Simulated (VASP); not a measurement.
# AlCo (Pm-3m) in VASP: notebook

AlCo is run at these levels: PBEsol; tasks: single point, relaxation of cell and atoms.

All numbers are computed with VASP 6.6.1; they aren't measurements. Logs are shortened: lines on timing, memory, paths and dates and some standing lists are left out, and cuts for length are marked.

## Step 1: The cell of the first run

It takes space group Pm-3m (No. 221, cubic). The conventional cell has a = 2.819 Å, b = 2.819 Å, c = 2.819 Å, α = 90.00°, β = 90.00°, γ = 90.00°. Within 3.2 Å of Al (site symmetry m-3m) lie 8 Co at 2.44 Å and 6 Al at 2.82 Å. Co (site symmetry m-3m) has 8 Al at 2.44 Å and 6 Co at 2.82 Å within 3.2 Å.

## Step 2: Single point, PBEsol, collinear spin, ferromagnetic start

Contents of INCAR:

```
SYSTEM = AlCo
PREC = Accurate
ENCUT = 600
EDIFF = 1E-6
ISMEAR = 0
SIGMA = 0.1
LREAL = .FALSE.
LASPH = .TRUE.
NELM = 200
ALGO = Normal
ISIF = 2
LWAVE = .FALSE.
LCHARG = .FALSE.
ISPIN = 2
MAGMOM = 0 2
LORBIT = 11
LMAXMIX = 4
GGA = PS
NBANDS = 17
GGA_COMPAT = .FALSE.
```

Contents of KPOINTS:

```
regular mesh
0
G
  6 6 6
  0 0 0
```

Contents of POSCAR:

```
AlCo
1.0
    2.8194032100      0.0000000000      0.0000000000
    0.0000000000      2.8194032100      0.0000000000
    0.0000000000      0.0000000000      2.8194032100
Al Co
1 1
Direct
    0.0000000000      0.0000000000      0.0000000000
    0.5000000000      0.5000000000      0.5000000000
```

Potentials or basis: VASP PAW PBE potentials, release 64 (Al, Co).

The run is started by

```console
> cat potpaw_PBE.64/Al/POTCAR potpaw_PBE.64/Co/POTCAR > POTCAR
> mpirun -np 1 vasp_std > vasp.out
```

OUTCAR:

```text
SYSTEM = AlCo
   PREC = Accurate
   ENCUT = 600
   EDIFF = 1E-6
   ISMEAR = 0
   LREAL = .FALSE.
   LASPH = .TRUE.
   NELM = 200
   ISIF = 2
   ISPIN = 2
   LORBIT = 11
   GGA = PS

 ion  position               nearest neighbor table
   1  0.000  0.000  0.000-   2 2.44   2 2.44   2 2.44   2 2.44   2 2.44   2 2.44   2 2.44   2 2.44

   2  0.500  0.500  0.500-   1 2.44   1 2.44   1 2.44   1 2.44   1 2.44   1 2.44   1 2.44   1 2.44

  LATTYP: Found a simple cubic cell.
 ALAT       =     2.8194032100

  Lattice vectors:

 A1 = (   2.8194032100,   0.0000000000,   0.0000000000)
 A2 = (   0.0000000000,   2.8194032100,   0.0000000000)
 A3 = (   0.0000000000,   0.0000000000,   2.8194032100)

Analysis of symmetry for initial positions (statically):
=====================================================================
 Subroutine PRICEL returns:
 Original cell was already a primitive cell.

 Routine SETGRP: Setting up the symmetry group for a
 simple cubic supercell.

 Subroutine GETGRP returns: Found 48 space group operations
 (whereof 48 operations were pure point group operations)
 out of a pool of 48 trial point group operations.

The static configuration has the point symmetry O_h .

Analysis of symmetry for dynamics (positions and initial velocities):
=====================================================================
 Subroutine PRICEL returns:
 Original cell was already a primitive cell.

 Routine SETGRP: Setting up the symmetry group for a
 simple cubic supercell.

 Subroutine GETGRP returns: Found 48 space group operations
 (whereof 48 operations were pure point group operations)
 out of a pool of 48 trial point group operations.

The dynamic configuration has the point symmetry O_h .

Analysis of structural, dynamic, and magnetic symmetry:
=====================================================================
 Subroutine PRICEL returns:
 Original cell was already a primitive cell.

 Routine SETGRP: Setting up the symmetry group for a
 simple cubic supercell.

 Subroutine GETGRP returns: Found 48 space group operations
 (whereof 48 operations were pure point group operations)
 out of a pool of 48 trial point group operations.

The overall configuration has the point symmetry O_h .

 Subroutine INISYM returns: Found 48 space group operations
 (whereof 48 operations are pure point group operations),
 and found     1 'primitive' translations

----------------------------------------------------------------------------------------

                                     Primitive cell

  volume of cell :      22.4115

  direct lattice vectors                    reciprocal lattice vectors
     2.819403210  0.000000000  0.000000000     0.354684990  0.000000000  0.000000000
     0.000000000  2.819403210  0.000000000     0.000000000  0.354684990  0.000000000
     0.000000000  0.000000000  2.819403210     0.000000000  0.000000000  0.354684990

  length of vectors
     2.819403210  2.819403210  2.819403210     0.354684990  0.354684990  0.354684990

  position of ions in fractional coordinates (direct lattice)
     0.000000000  0.000000000  0.000000000
     0.500000000  0.500000000  0.500000000

  ion indices of the primitive-cell ions
   primitive index   ion index
                 1           1
                 2           2

----------------------------------------------------------------------------------------

 KPOINTS: regular mesh

Automatic generation of k-mesh.
 Grid dimensions read from file:
 generate k-points for:    6    6    6

 Generating k-lattice:

  Cartesian coordinates                     Fractional coordinates (reciprocal lattice)
     0.059114165  0.000000000  0.000000000     0.166666667  0.000000000  0.000000000
     0.000000000  0.059114165  0.000000000     0.000000000  0.166666667  0.000000000
     0.000000000  0.000000000  0.059114165     0.000000000  0.000000000  0.166666667

  Length of vectors
     0.059114165  0.059114165  0.059114165

  Shift w.r.t. Gamma in fractional coordinates (k-lattice)
     0.000000000  0.000000000  0.000000000

 Subroutine IBZKPT returns following result:
 ===========================================

 Found     20 irreducible k-points:

 Following reciprocal coordinates:
            Coordinates               Weight
  0.000000  0.000000  0.000000      1.000000
  0.166667  0.000000  0.000000      6.000000
  0.333333  0.000000  0.000000      6.000000
  0.500000  0.000000  0.000000      3.000000
  0.166667  0.166667  0.000000     12.000000
  0.333333  0.166667  0.000000     24.000000
[... 12 lines left out ...]
  0.500000  0.500000  0.333333      6.000000
  0.500000  0.500000  0.500000      1.000000
   k-points           NKPTS =     20   k-points in BZ     NKDIM =     20   number of bands    NBANDS=     17
   number of dos      NEDOS =    301   number of ions     NIONS =      2
   total plane-waves  NPLWV =  13824
   dimension x,y,z NGX =    24 NGY =   24 NGZ =   24
   dimension x,y,z NGXF=    48 NGYF=   48 NGZF=   48
   ions per type =               1   1
   NGX,Y,Z   is equivalent  to a cutoff of  14.15, 14.15, 14.15 a.u.
   NGXF,Y,Z  is equivalent  to a cutoff of  28.30, 28.30, 28.30 a.u.
 SYSTEM =  AlCo
   PREC   = accura    normal or accurate (medium, high low for compatibility)
   ISTART =      0    job   : 0-new  1-cont  2-samecut
   ICHARG =      2    charge: 1-file 2-atom 10-const
   ISPIN  =      2    spin polarized calculation?
   LNONCOLLINEAR =      F non collinear calculations
   LSORBIT =      F    spin-orbit coupling
   LASPH  =      T    aspherical Exc in radial PAW
   ENCUT  =  600.0 eV  44.10 Ry    6.64 a.u.   5.63  5.63  5.63*2*pi/ulx,y,z
   NELM   =    200;   NELMIN=  2; NELMDL= -5     # of ELM steps
   EDIFF  = 0.1E-05   stopping-criterion for ELM
   LREAL  =      F    real-space projection
   EDIFFG = 0.1E-04   stopping-criterion for IOM
   NSW    =      0    number of steps for IOM
   IBRION =     -1    ionic relax: 0-MD 1-quasi-New 2-CG
   NFREE  =      0    steps in history (QN), initial steepest desc. (CG)
   ISIF   =      2    stress and relaxation
   ISYM   =      2    0-nonsym 1-usesym 2-fastsym
   POTIM  = 0.5000    time-step for ionic-motion
   TEBEG  =    0.0;   TEEND  =   0.0 temperature during run
   PSTRESS=    0.0 pullay stress
   NELECT =      12.0000    total number of electrons
   NUPDOWN=      -1.0000    fix difference up-down
   EMIN   =  10.00;   EMAX   =-10.00  energy-range for DOS
   EFERMI =   0.00;   METHOD = LEGACY
   ISMEAR =     0;   SIGMA  =   0.10  broadening in eV -4-tet -1-fermi 0-gaus
   EFERMI_NEDOS =   21; number of points for ismear=-14 and -15
   IALGO  =     38    algorithm
   IMIX   =      4    mixing-type and parameters
     AMIX     =   0.40;   BMIX     =  1.00
     AMIX_MAG =   1.60;   BMIX_MAG =  1.00
  volume/ion in A,a.u.               =      11.21        75.62
  Fermi-wavevector in a.u.,A,eV,Ry     =   1.329366  2.512138 24.044423  1.767215
  Thomas-Fermi vector in A             =   2.458534
   LORBIT       =     11    0 simple, 1 ext, 2 COOP (PROOUT), +10 PAW based schemes
   GGA     = PS    functional components
   LHFCALC =     F    Hartree Fock is set to
   AEXX    =    0.0000 exact exchange contribution
   IVDW    =     0    specifies the selected vdW correction
   LEPSILON=     F    determine dielectric tensor
   LRPA    =     F    only Hartree local field effects (RPA)
 spin polarized calculation
 Gauss-broadening in eV      SIGMA  =   0.10
  energy-cutoff  :      600.00
  volume of cell :       22.41
 maximum number of plane-waves:       768
 NGX is ok and might be reduce to    24
   NGX = 11   NGY = 11   NGZ = 11

 number of electron      11.9999996 magnetization       0.0492140

 Free energy of the ion-electron system (eV)
  ---------------------------------------------------
  ext. energy  EPLUGINS =         0.00000000
  ---------------------------------------------------
  free energy    TOTEN  =       -13.07864270 eV

  energy without entropy =      -13.07279443  energy(sigma->0) =      -13.07571856

 E-fermi :  10.9429     XC(G=0): -12.5425

 val. band max:       10.8784552366   @ k =   0.5000   0.3333   0.0000
 cond. band min:      10.9644269026   @ k =   0.5000   0.3333   0.0000
 fundamental gap:      0.0859716659
 Fermi energy:        10.9428526161

 spin component 1

 k-point     1 :       0.0000    0.0000    0.0000
  band No.  band energies     occupation
      1      -0.4020      1.00000
      2       7.7398      1.00000
      3       7.7398      1.00000
      4      10.0333      1.00000
      5      10.0333      1.00000
      6      10.0333      1.00000
[... 9 lines left out ...]
     16      34.8698      0.00000
     17      34.8698      0.00000
[... 361 lines left out ...]
 k-point    20 :       0.5000    0.5000    0.5000
  band No.  band energies     occupation
      1       6.8096      1.00000
      2       6.8096      1.00000
      3       6.8096      1.00000
      4      10.6397      0.99999
      5      10.6397      0.99999
      6      13.2525      0.00000
[... 9 lines left out ...]
     16      43.4626      0.00000
     17      43.4626      0.00000
 Fermi energy:        10.9428526161

 spin component 2

 k-point     1 :       0.0000    0.0000    0.0000
  band No.  band energies     occupation
      1      -0.4056      1.00000
      2       7.8040      1.00000
      3       7.8040      1.00000
      4      10.0700      1.00000
      5      10.0700      1.00000
      6      10.0700      1.00000
[... 9 lines left out ...]
     16      34.8626      0.00000
     17      34.8626      0.00000
[... 361 lines left out ...]
 k-point    20 :       0.5000    0.5000    0.5000
  band No.  band energies     occupation
      1       6.8260      1.00000
      2       6.8260      1.00000
      3       6.8260      1.00000
      4      10.7342      0.99842
      5      10.7342      0.99842
      6      13.2512      0.00000
[... 9 lines left out ...]
     16      43.4638      0.00000
     17      43.4638      0.00000

------------------------ aborting loop because EDIFF is reached ----------------------------------------

  FORCE on cell =-STRESS in cart. coord.  units (eV):
  Direction    XX          YY          ZZ          XY          YZ          ZX
  --------------------------------------------------------------------------------------
  -------------------------------------------------------------------------------------
  Total        0.1302211      0.1302211      0.1302211     -0.0000000     -0.0000000      0.0000000
  in kB        9.3093724      9.3093724      9.3093724     -0.0000000     -0.0000000      0.0000000
  external PRESSURE =       9.3093724 kB  Pullay stress =       0.0000000 kB

 VOLUME and BASIS-vectors are now :
 -----------------------------------------------------------------------------
  energy-cutoff  :      600.00
  volume of cell :       22.41
      direct lattice vectors                 reciprocal lattice vectors
     2.819403210  0.000000000  0.000000000     0.354684990  0.000000000  0.000000000
     0.000000000  2.819403210  0.000000000     0.000000000  0.354684990  0.000000000
     0.000000000  0.000000000  2.819403210     0.000000000  0.000000000  0.354684990

 POSITION                                       TOTAL-FORCE (eV/Angst)
 -----------------------------------------------------------------------------------
      0.00000      0.00000      0.00000         0.000000      0.000000      0.000000
      1.40970      1.40970      1.40970         0.000000      0.000000      0.000000
 -----------------------------------------------------------------------------------
    total drift:                                0.000000     -0.000000     -0.000000

  FREE ENERGIE OF THE ION-ELECTRON SYSTEM (eV)
  ---------------------------------------------------
  free  energy   TOTEN  =       -13.0786426952 eV

  energy  without entropy=      -13.0727944299  energy(sigma->0) =      -13.07571856

 total charge

# of ion       s       p       d       tot
------------------------------------------
    1        0.398   0.444   0.000   0.842
    2        0.448   0.531   7.542   8.521
--------------------------------------------------
tot          0.845   0.975   7.542   9.363

 magnetization (x)

# of ion       s       p       d       tot
------------------------------------------
    1       -0.000  -0.001   0.000  -0.001
    2        0.001  -0.001   0.054   0.053
--------------------------------------------------
tot          0.000  -0.002   0.054   0.052
```

Run time: 45 s. Hardware: 1 thread of AMD EPYC 7R13, shared host; peak memory 0.13 GiB.

Results:

```yaml
Free_energy: -13.0786 eV
Pressure: 0.9 GPa
Net_moment: 0.05 μB per cell
Site_moments: Al -0.00; Co +0.05 μB
Valence_electrons_inside_the_program's_atomic_spheres: Al 0.84; Co 8.52
```

Caveat: the k points lie up to 0.37 Å⁻¹ apart; the PAW data sets were made with another functional, which shifts forces and pressure a little.

## Step 3: Single point, PBEsol

This run uses another cell than the first one, of 11.24 Å³/atom.

Contents of INCAR:

```
  PREC = Accurate
  ENCUT = 600
  EDIFF = 1E-6
  ISMEAR = 0
  SIGMA = 0.1
  LREAL = F
  LASPH = T
  NELM = 120
  ALGO = Normal
  ISIF = 2
  LWAVE = F
  LCHARG = F
  GGA = PS
  NBANDS = 13
  GGA_COMPAT = F
```

Contents of KPOINTS:

```
Automatic mesh
0
Gamma
  14 14 14
```

Contents of POSCAR:

```
AlCo
1.0
    2.8224064937      0.0000000000      0.0000000000
    0.0000000000      2.8224064937      0.0000000000
    0.0000000000      0.0000000000      2.8224064937
Al Co
1 1
Direct
    0.0000000000      0.0000000000      0.0000000000
    0.5000000000      0.5000000000      0.5000000000
```

Potentials or basis: VASP PAW PBE potentials, release 64 (Al, Co).

The run is started by

```console
> cat potpaw_PBE.64/Al/POTCAR potpaw_PBE.64/Co/POTCAR > POTCAR
> mpirun -np 1 vasp_std > vasp.out
```

Wall time 80 s (1 thread of AMD EPYC 7R13, shared host); peak memory 0.14 GiB.

The run converged. Its results:

- Free energy: -13.0841 eV
- Pressure: 0.1 GPa
- Band gap on the k mesh: zero (bands 6 and 7 overlap by 2.63 eV)

Levels at points of the mesh, in eV from the Fermi level:
| k point | band 4 | band 5 | band 6 | band 7 | band 8 | band 9 |
| --- | --- | --- | --- | --- | --- | --- |
| (0.00, 0.00, 0.00) | -0.86 | -0.86 | -0.86 | 6.10 | 6.10 | 6.10 |
| (0.50, 0.00, 0.00) | -1.77 | -1.77 | -0.74 | 0.17 | 8.45 | 10.74 |
| (0.50, 0.50, 0.00) | -2.74 | -1.56 | -1.56 | -0.27 | 2.48 | 3.67 |
| (0.50, 0.50, 0.50) | -0.23 | -0.23 | 2.36 | 2.36 | 2.36 | 4.41 |

Caveat: the PAW data sets were made with another functional, which shifts forces and pressure a little; the run has no spin polarisation. Spin polarisation is off, so any magnetic state and its effect on volume and gap are missing.

[end of part 1 of 2]
